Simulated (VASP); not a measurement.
# SnO2 (Pa-3) in VASP: a series of runs

The runs below take SnO2 through single point, with PBEsol.

Everything below comes from runs of VASP 6.6.1. Logs are shortened: lines on timing, memory, paths and dates and some standing lists are left out, and cuts for length are marked.

### 1 The cell of the first run

It takes space group Pa-3 (No. 205, cubic). Conventional cell: a = 5.175 Å, b = 5.175 Å, c = 5.175 Å, α = 90.00°, β = 90.00°, γ = 90.00°. Within 2.8 Å of Sn (site symmetry -3) lie 6 O at 2.11 Å. O (site symmetry 3) has 3 Sn at 2.11 Å and 7 O at 2.75 to 2.89 Å within 2.9 Å.

### 2 Single point, PBEsol

Contents of INCAR:

```
SYSTEM = SnO2
  PREC = Accurate
  ENCUT = 600
  EDIFF = 1E-6
  ISMEAR = 0
  SIGMA = 0.1
  LREAL = .FALSE.
  LASPH = .TRUE.
  NELM = 120
  ALGO = Normal
  ISIF = 2
  LWAVE = .FALSE.
  LCHARG = .FALSE.
  GGA = PS
  NBANDS = 64
  GGA_COMPAT = .FALSE.
```

Contents of KPOINTS:

```
regular mesh
0
G
  4 4 4
  0 0 0
```

Contents of POSCAR:

```
SnO2
1.0
    5.1752560000      0.0000000000      0.0000000000
    0.0000000000      5.1752560000      0.0000000000
    0.0000000000      0.0000000000      5.1752560000
Sn O
4 8
Direct
    0.0000000000      0.5000000000      0.5000000000
    0.5000000000      0.5000000000      0.0000000000
    0.5000000000      0.0000000000      0.5000000000
    0.0000000000      0.0000000000      0.0000000000
    0.3389020000      0.1610980000      0.8389020000
    0.1610980000      0.8389020000      0.3389020000
    0.8389020000      0.3389020000      0.1610980000
    0.6610980000      0.6610980000      0.6610980000
    0.3389020000      0.3389020000      0.3389020000
    0.1610980000      0.6610980000      0.8389020000
    0.8389020000      0.1610980000      0.6610980000
    0.6610980000      0.8389020000      0.1610980000
```

Potentials or basis: VASP PAW PBE potentials, release 64 (Sn_d, O).

Started as:

```console
$ cat potpaw_PBE.64/Sn_d/POTCAR potpaw_PBE.64/O/POTCAR > POTCAR
$ mpirun -np 1 vasp_std > vasp.out
```

OUTCAR:

```text
SYSTEM = SnO2
   PREC = Accurate
   ENCUT = 600
   EDIFF = 1E-6
   ISMEAR = 0
   LREAL = .FALSE.
   LASPH = .TRUE.
   NELM = 120
   ISIF = 2
   GGA = PS

 ion  position               nearest neighbor table
   1  0.000  0.500  0.500-   6 2.11   7 2.11   8 2.11   9 2.11  10 2.11  11 2.11   2 3.66   3 3.66
                             4 3.66   2 3.66   4 3.66   3 3.66   4 3.66   4 3.66   2 3.66   3 3.66
   2  0.500  0.500  0.000-   5 2.11   7 2.11   8 2.11   9 2.11  10 2.11  12 2.11   1 3.66   3 3.66
                             4 3.66   1 3.66   3 3.66   3 3.66   4 3.66   3 3.66   1 3.66   4 3.66
   3  0.500  0.000  0.500-   5 2.11   6 2.11   8 2.11   9 2.11  11 2.11  12 2.11   1 3.66   2 3.66
                             4 3.66   2 3.66   4 3.66   1 3.66   2 3.66   2 3.66   1 3.66   4 3.66
   4  0.000  0.000  0.000-   5 2.11   6 2.11   7 2.11  10 2.11  11 2.11  12 2.11   1 3.66   2 3.66
                             3 3.66   1 3.66   3 3.66   1 3.66   2 3.66   1 3.66   2 3.66   3 3.66
   5  0.339  0.161  0.839-   2 2.11   3 2.11   4 2.11
   6  0.161  0.839  0.339-   1 2.11   3 2.11   4 2.11
   7  0.839  0.339  0.161-   1 2.11   2 2.11   4 2.11
   8  0.661  0.661  0.661-   1 2.11   2 2.11   3 2.11
   9  0.339  0.339  0.339-   1 2.11   2 2.11   3 2.11
  10  0.161  0.661  0.839-   1 2.11   2 2.11   4 2.11
  11  0.839  0.161  0.661-   1 2.11   3 2.11   4 2.11
  12  0.661  0.839  0.161-   2 2.11   3 2.11   4 2.11

  LATTYP: Found a simple cubic cell.
 ALAT       =     5.1752560000

  Lattice vectors:

 A1 = (   5.1752560000,   0.0000000000,   0.0000000000)
 A2 = (   0.0000000000,   5.1752560000,   0.0000000000)
 A3 = (   0.0000000000,   0.0000000000,   5.1752560000)

Analysis of symmetry for initial positions (statically):
=====================================================================
 Subroutine PRICEL returns:
 Original cell was already a primitive cell.

 Routine SETGRP: Setting up the symmetry group for a
 simple cubic supercell.

 Subroutine GETGRP returns: Found 24 space group operations
 (whereof  6 operations were pure point group operations)
 out of a pool of 48 trial point group operations.

The static configuration has the point symmetry S_6 .
 The point group associated with its full space group is T_h .

Analysis of symmetry for dynamics (positions and initial velocities):
=====================================================================
 Subroutine PRICEL returns:
 Original cell was already a primitive cell.

 Routine SETGRP: Setting up the symmetry group for a
 simple cubic supercell.

 Subroutine GETGRP returns: Found 24 space group operations
 (whereof  6 operations were pure point group operations)
 out of a pool of 48 trial point group operations.

The dynamic configuration has the point symmetry S_6 .
 The point group associated with its full space group is T_h .

 Subroutine INISYM returns: Found 24 space group operations
 (whereof  6 operations are pure point group operations),
 and found     1 'primitive' translations

----------------------------------------------------------------------------------------

                                     Primitive cell

  volume of cell :     138.6103

  direct lattice vectors                    reciprocal lattice vectors
     5.175256000  0.000000000  0.000000000     0.193227156  0.000000000  0.000000000
     0.000000000  5.175256000  0.000000000     0.000000000  0.193227156  0.000000000
     0.000000000  0.000000000  5.175256000     0.000000000  0.000000000  0.193227156

  length of vectors
     5.175256000  5.175256000  5.175256000     0.193227156  0.193227156  0.193227156

  position of ions in fractional coordinates (direct lattice)
     0.000000000  0.500000000  0.500000000
     0.500000000  0.500000000  0.000000000
     0.500000000  0.000000000  0.500000000
     0.000000000  0.000000000  0.000000000
     0.338902000  0.161098000  0.838902000
     0.161098000  0.838902000  0.338902000
     0.838902000  0.338902000  0.161098000
     0.661098000  0.661098000  0.661098000
     0.338902000  0.338902000  0.338902000
     0.161098000  0.661098000  0.838902000
     0.838902000  0.161098000  0.661098000
     0.661098000  0.838902000  0.161098000

  ion indices of the primitive-cell ions
   primitive index   ion index
                 1           1
                 2           2
                 3           3
                 4           4
                 5           5
                 6           6
                 7           7
                 8           8
                 9           9
                10          10
                11          11
                12          12

----------------------------------------------------------------------------------------

 KPOINTS: regular mesh

Automatic generation of k-mesh.
 Grid dimensions read from file:
 generate k-points for:    4    4    4

 Generating k-lattice:

  Cartesian coordinates                     Fractional coordinates (reciprocal lattice)
     0.048306789  0.000000000  0.000000000     0.250000000  0.000000000  0.000000000
     0.000000000  0.048306789  0.000000000     0.000000000  0.250000000  0.000000000
     0.000000000  0.000000000  0.048306789     0.000000000  0.000000000  0.250000000

  Length of vectors
     0.048306789  0.048306789  0.048306789

  Shift w.r.t. Gamma in fractional coordinates (k-lattice)
     0.000000000  0.000000000  0.000000000

 Subroutine IBZKPT returns following result:
 ===========================================

 Found     11 irreducible k-points:

 Following reciprocal coordinates:
            Coordinates               Weight
  0.000000  0.000000  0.000000      1.000000
  0.250000  0.000000  0.000000      6.000000
  0.500000  0.000000  0.000000      3.000000
  0.250000  0.250000  0.000000     12.000000
  0.500000  0.250000  0.000000      6.000000
 -0.250000  0.500000  0.000000      6.000000
  0.500000  0.500000  0.000000      3.000000
  0.250000  0.250000  0.250000      8.000000
  0.500000  0.250000  0.250000     12.000000
  0.500000  0.500000  0.250000      6.000000
  0.500000  0.500000  0.500000      1.000000
   k-points           NKPTS =     11   k-points in BZ     NKDIM =     11   number of bands    NBANDS=     64
   number of dos      NEDOS =    301   number of ions     NIONS =     12
   total plane-waves  NPLWV =  74088
   dimension x,y,z NGX =    42 NGY =   42 NGZ =   42
   dimension x,y,z NGXF=    84 NGYF=   84 NGZF=   84
   ions per type =               4   8
   NGX,Y,Z   is equivalent  to a cutoff of  13.49, 13.49, 13.49 a.u.
   NGXF,Y,Z  is equivalent  to a cutoff of  26.98, 26.98, 26.98 a.u.
 SYSTEM =  SnO2
   PREC   = accura    normal or accurate (medium, high low for compatibility)
   ISTART =      0    job   : 0-new  1-cont  2-samecut
   ICHARG =      2    charge: 1-file 2-atom 10-const
   ISPIN  =      1    spin polarized calculation?
   LNONCOLLINEAR =      F non collinear calculations
   LSORBIT =      F    spin-orbit coupling
   LASPH  =      T    aspherical Exc in radial PAW
   ENCUT  =  600.0 eV  44.10 Ry    6.64 a.u.  10.34 10.34 10.34*2*pi/ulx,y,z
   NELM   =    120;   NELMIN=  2; NELMDL= -5     # of ELM steps
   EDIFF  = 0.1E-05   stopping-criterion for ELM
   LREAL  =      F    real-space projection
   EDIFFG = 0.1E-04   stopping-criterion for IOM
   NSW    =      0    number of steps for IOM
   IBRION =     -1    ionic relax: 0-MD 1-quasi-New 2-CG
   NFREE  =      0    steps in history (QN), initial steepest desc. (CG)
   ISIF   =      2    stress and relaxation
   ISYM   =      2    0-nonsym 1-usesym 2-fastsym
   POTIM  = 0.5000    time-step for ionic-motion
   TEBEG  =    0.0;   TEEND  =   0.0 temperature during run
   PSTRESS=    0.0 pullay stress
   NELECT =     104.0000    total number of electrons
   NUPDOWN=      -1.0000    fix difference up-down
   EMIN   =  10.00;   EMAX   =-10.00  energy-range for DOS
   EFERMI =   0.00;   METHOD = LEGACY
   ISMEAR =     0;   SIGMA  =   0.10  broadening in eV -4-tet -1-fermi 0-gaus
   EFERMI_NEDOS =   21; number of points for ismear=-14 and -15
   IALGO  =     38    algorithm
   IMIX   =      4    mixing-type and parameters
     AMIX     =   0.40;   BMIX     =  1.00
     AMIX_MAG =   1.60;   BMIX_MAG =  1.00
  volume/ion in A,a.u.               =      11.55        77.95
  Fermi-wavevector in a.u.,A,eV,Ry     =   1.487604  2.811165 30.109240  2.212967
  Thomas-Fermi vector in A             =   2.600744
   LORBIT       =      0    0 simple, 1 ext, 2 COOP (PROOUT), +10 PAW based schemes
   GGA     = PS    functional components
   LHFCALC =     F    Hartree Fock is set to
   AEXX    =    0.0000 exact exchange contribution
   IVDW    =     0    specifies the selected vdW correction
   LEPSILON=     F    determine dielectric tensor
   LRPA    =     F    only Hartree local field effects (RPA)
 non-spin polarized calculation
 Gauss-broadening in eV      SIGMA  =   0.10
  energy-cutoff  :      600.00
  volume of cell :      138.61
 maximum number of plane-waves:      4680
 NGX is ok and might be reduce to    42

 number of electron     103.9999999 magnetization

 Free energy of the ion-electron system (eV)
  ---------------------------------------------------
  ext. energy  EPLUGINS =         0.00000000
  ---------------------------------------------------
  free energy    TOTEN  =       -78.29693090 eV

  energy without entropy =      -78.29692158  energy(sigma->0) =      -78.29692624

 E-fermi :   6.6773     XC(G=0): -11.8966

 val. band max:        6.4062089619   @ k =   0.5000   0.0000   0.0000
 cond. band min:       6.9082681701   @ k =   0.0000   0.0000   0.0000
 fundamental gap:      0.5020592082
 Fermi energy:         6.6772977692

 k-point     1 :       0.0000    0.0000    0.0000
  band No.  band energies     occupation
      1     -14.2914      2.00000
      2     -14.2914      2.00000
      3     -14.2914      2.00000
      4     -13.6022      2.00000
      5     -13.6022      2.00000
      6     -13.6022      2.00000
[... 726 lines left out ...]
     63      17.2313      0.00000
     64      17.2313      0.00000

------------------------ aborting loop because EDIFF is reached ----------------------------------------

  FORCE on cell =-STRESS in cart. coord.  units (eV):
  Direction    XX          YY          ZZ          XY          YZ          ZX
  --------------------------------------------------------------------------------------
  -------------------------------------------------------------------------------------
  Total       -5.8542682     -5.8542682     -5.8542682      0.0000000      0.0000000     -0.0000000
  in kB      -67.6686765    -67.6686765    -67.6686765      0.0000000      0.0000000     -0.0000000
  external PRESSURE =     -67.6686765 kB  Pullay stress =       0.0000000 kB

 VOLUME and BASIS-vectors are now :
 -----------------------------------------------------------------------------
  energy-cutoff  :      600.00
  volume of cell :      138.61
      direct lattice vectors                 reciprocal lattice vectors
     5.175256000  0.000000000  0.000000000     0.193227156  0.000000000  0.000000000
     0.000000000  5.175256000  0.000000000     0.000000000  0.193227156  0.000000000
     0.000000000  0.000000000  5.175256000     0.000000000  0.000000000  0.193227156

 POSITION                                       TOTAL-FORCE (eV/Angst)
 -----------------------------------------------------------------------------------
      0.00000      2.58763      2.58763         0.000000     -0.000000     -0.000000
      2.58763      2.58763      0.00000         0.000000     -0.000000     -0.000000
      2.58763      0.00000      2.58763         0.000000     -0.000000     -0.000000
      0.00000      0.00000      0.00000         0.000000     -0.000000     -0.000000
      1.75390      0.83372      4.34153        -0.011740      0.011740     -0.011740
      0.83372      4.34153      1.75390         0.011740     -0.011740     -0.011740
      4.34153      1.75390      0.83372        -0.011740     -0.011740      0.011740
      3.42135      3.42135      3.42135         0.011740      0.011740      0.011740
      1.75390      1.75390      1.75390        -0.011740     -0.011740     -0.011740
      0.83372      3.42135      4.34153         0.011740      0.011740     -0.011740
      4.34153      0.83372      3.42135        -0.011740      0.011740      0.011740
      3.42135      4.34153      0.83372         0.011740     -0.011740      0.011740
 -----------------------------------------------------------------------------------
    total drift:                                0.000000      0.000000     -0.000000

  FREE ENERGIE OF THE ION-ELECTRON SYSTEM (eV)
  ---------------------------------------------------
  free  energy   TOTEN  =       -78.2969309024 eV

  energy  without entropy=      -78.2969215825  energy(sigma->0) =      -78.29692624
```

Run time: 93 s. Hardware: 1 thread of Oxide Virtual Turin-like, shared host; peak memory 0.26 GiB.

Results:

```yaml
Free_energy: -78.2969 eV
Pressure: -6.8 GPa
Largest_force: 0.020 eV/Å
Band_gap_on_the_k_mesh: 0.50 eV (least direct gap 0.56 eV)
```

Forces in eV/Å, atoms in the order of the input:
```
Sn   0.000  0.000  0.000
Sn   0.000  0.000  0.000
Sn   0.000  0.000  0.000
Sn   0.000  0.000  0.000
O   -0.012  0.012 -0.012
O    0.012 -0.012 -0.012
O   -0.012 -0.012  0.012
O    0.012  0.012  0.012
O   -0.012 -0.012 -0.012
O    0.012  0.012 -0.012
O   -0.012  0.012  0.012
O    0.012 -0.012  0.012
```

Caveat: the cell stands under tension; semilocal functionals underestimate gaps, and a narrow one can read as zero; the PAW data sets were made with another functional, which shifts forces and pressure a little; spin-orbit coupling is left out, which moves the levels of the heavy elements.

### 3 Single point, PBEsol

This run uses another cell than the first one, of 9.60 Å³/atom.

Contents of INCAR:

```
PREC = Accurate
ENCUT = 600
EDIFF = 1E-6
ISMEAR = 0
SIGMA = 0.02
LREAL = False
LASPH = True
NELM = 120
ALGO = Normal
ISIF = 2
LWAVE = False
LCHARG = False
GGA = PS
NBANDS = 64
GGA_COMPAT = False
```

Contents of KPOINTS:

```
regular mesh
0
Gamma
  6 6 6
```

Contents of POSCAR:

```
SnO2
1.0
    4.8652597573      0.0000000000      0.0000000000
    0.0000000000      4.8652597573      0.0000000000
    0.0000000000      0.0000000000      4.8652597573
Sn O
4 8
Direct
    0.0000000000      0.5000000000      0.5000000000
    0.5000000000      0.5000000000      0.0000000000
    0.5000000000      0.0000000000      0.5000000000
    0.0000000000      0.0000000000      0.0000000000
    0.3458388085      0.1541611915      0.8458388085
    0.1541611915      0.8458388085      0.3458388085
    0.8458388085      0.3458388085      0.1541611915
    0.6541611915      0.6541611915      0.6541611915
    0.3458388085      0.3458388085      0.3458388085
    0.1541611915      0.6541611915      0.8458388085
    0.8458388085      0.1541611915      0.6541611915
    0.6541611915      0.8458388085      0.1541611915
```

Potentials or basis: VASP PAW PBE potentials, release 64 (Sn_d, O).

Started as:

```console
$ cat potpaw_PBE.64/Sn_d/POTCAR potpaw_PBE.64/O/POTCAR > POTCAR
$ mpirun -np 1 vasp_std > vasp.out
```

Run time: 3.7 min. Hardware: 1 thread of Oxide Virtual Turin-like, shared host; peak memory 0.29 GiB.

It converged, with:

```yaml
Free_energy: -76.0307 eV
Pressure: 45.4 GPa
Largest_force: 0.006 eV/Å
Band_gap_on_the_k_mesh: 2.50 eV (least direct gap 2.65 eV)
```

Forces in eV/Å, atoms in the order of the input:
```
Sn   0.000  0.000  0.000
Sn   0.000  0.000  0.000
Sn   0.000  0.000  0.000
Sn   0.000  0.000  0.000
O    0.003 -0.003  0.003
O   -0.003  0.003  0.003
O    0.003  0.003 -0.003
O   -0.003 -0.003 -0.003
O    0.003  0.003  0.003
O   -0.003 -0.003  0.003
O    0.003 -0.003 -0.003
O   -0.003  0.003 -0.003
```

Levels at points of the mesh, in eV from the valence-band top:
```tsv
k point	band 50	band 51	band 52	band 53	band 54	band 55
(0.00, 0.00, 0.00)	-0.16	-0.16	-0.16	2.50	7.74	7.74
(0.50, 0.00, 0.00)	-0.59	-0.10	-0.10	5.51	5.51	6.39
(0.50, 0.50, 0.00)	-0.38	-0.38	-0.38	6.28	6.28	6.28
(0.50, 0.50, 0.50)	-0.67	-0.67	-0.67	6.92	6.92	6.92
```

Caveat: the cell stands under pressure; the PAW data sets were made with another functional, which shifts forces and pressure a little; spin-orbit coupling is left out, which moves the levels of the heavy elements. A k mesh can miss the band edges.

### 4 Single point, PBEsol

This run uses another cell than the first one, of 9.60 Å³/atom.

Contents of INCAR:

```
PREC = Accurate
ENCUT = 600
EDIFF = 1E-6
ISMEAR = 0
SIGMA = 0.02
LREAL = F
LASPH = T
NELM = 120
ALGO = Normal
ISIF = 2
LWAVE = F
LCHARG = F
GGA = PS
NBANDS = 64
GGA_COMPAT = F
```

Contents of KPOINTS:

```
regular mesh
0
Gamma
  8 8 8
```

POSCAR is that of step 3.

Started as:

```console
$ cat potpaw_PBE.64/Sn_d/POTCAR potpaw_PBE.64/O/POTCAR > POTCAR
$ mpirun -np 1 vasp_std > vasp.out
```

Run time: 5.5 min. Hardware: 1 thread of Oxide Virtual Turin-like, shared host; peak memory 0.4 GiB.

Results (log left out):

```yaml
Free_energy: -76.0308 eV
Pressure: 45.4 GPa
Largest_force: 0.006 eV/Å
Band_gap_on_the_k_mesh: 2.51 eV (least direct gap 2.65 eV)
```

Forces on the atoms (eV/Å):
```
Sn   0.000  0.000  0.000
Sn   0.000  0.000  0.000
Sn   0.000  0.000  0.000
Sn   0.000  0.000  0.000
O    0.003 -0.003  0.003
O   -0.003  0.003  0.003
O    0.003  0.003 -0.003
O   -0.003 -0.003 -0.003
O    0.003  0.003  0.003
O   -0.003 -0.003  0.003
O    0.003 -0.003 -0.003
O   -0.003  0.003 -0.003
```

Levels at points of the mesh, in eV from the valence-band top:
| k point | band 50 | band 51 | band 52 | band 53 | band 54 | band 55 |
| --- | --- | --- | --- | --- | --- | --- |
| (0.00, 0.00, 0.00) | -0.15 | -0.15 | -0.15 | 2.51 | 7.75 | 7.75 |
| (0.50, 0.00, 0.00) | -0.58 | -0.09 | -0.09 | 5.52 | 5.52 | 6.40 |
| (0.50, 0.50, 0.00) | -0.37 | -0.37 | -0.37 | 6.29 | 6.29 | 6.29 |
| (0.50, 0.50, 0.50) | -0.66 | -0.66 | -0.66 | 6.93 | 6.93 | 6.93 |

Caveat: the cell stands under pressure; the PAW data sets were made with another functional, which shifts forces and pressure a little; spin-orbit coupling is left out, which moves the levels of the heavy elements. A k mesh can miss the band edges.

### 5 Summary

```tsv
cell	k mesh	smearing	gap on the mesh (eV)	pressure (GPa)	largest force (eV/Å)
a = 5.175 Å, 12 atoms, atomic positions A	4 × 4 × 4	gaussian 0.1 eV	0.50	-6.8	0.02
a = 4.865 Å, 12 atoms, atomic positions B	6 × 6 × 6	gaussian 0.02 eV	2.50	45.4	0.01
a = 4.865 Å, 12 atoms, atomic positions B	8 × 8 × 8	gaussian 0.02 eV	2.51	45.4	0.01
```

Alike in all rows: task single point; level PBEsol; potentials or basis VASP PAW PBE potentials, release 64 (Sn_d, O); no spin polarisation; cutoff (eV) 600.

Caveats: the PAW data sets were made with another functional, which shifts forces and pressure a little; spin-orbit coupling is left out, which moves the levels of the heavy elements; the cell stands under pressure (at least some runs); the cell stands under tension (at least some runs); semilocal functionals underestimate gaps, and a narrow one can read as zero (at least some runs).

Absolute energies hang on the potentials; compare differences alone.
